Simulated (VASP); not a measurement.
# Rb: single point with PBE

The system is Rb.

```
CELL_PARAMETERS angstrom
-2.91934 2.91934 2.91934
2.91934 -2.91934 2.91934
2.91934 2.91934 -2.91934
ATOMIC_POSITIONS crystal
Rb 0.00000 0.00000 0.00000
```

```json
{
  "Program": "VASP 6.6.1",
  "Task": "single point",
  "Functional": "PBE",
  "Potentials or basis": "VASP PAW PBE potentials, release 64 (Rb_sv)",
  "Cutoff": "500 eV",
  "k mesh": "10 × 10 × 10",
  "Occupations": "gaussian, width 0.3 eV",
  "Spin": "no spin polarisation"
}
```

- Pressure: -0.2 GPa
- Band gap on the k mesh: zero (an odd number of electrons rules out a gap without spin polarisation)

Levels at points of the mesh, in eV from the Fermi level:
| k point | band 1 | band 2 | band 3 | band 4 | band 5 | band 6 | band 7 | band 8 | band 9 |
| --- | --- | --- | --- | --- | --- | --- | --- | --- | --- |
| (0.00, 0.00, 0.00) | -28.95 | -13.00 | -13.00 | -13.00 | -1.85 | 3.60 | 3.60 | 3.60 | 4.48 |
| (0.50, 0.00, 0.00) | -28.94 | -13.06 | -13.02 | -12.99 | 0.26 | 0.73 | 2.57 | 4.07 | 4.93 |
| (0.50, 0.50, 0.50) | -28.94 | -13.05 | -13.05 | -13.05 | 1.32 | 1.32 | 3.04 | 3.04 | 3.04 |

Run time: 42 s on 1 thread of Intel Xeon 8481C, with other jobs on the host, peak memory 0.25 GiB.

Caveat: so wide a smearing shifts energies and pressures.
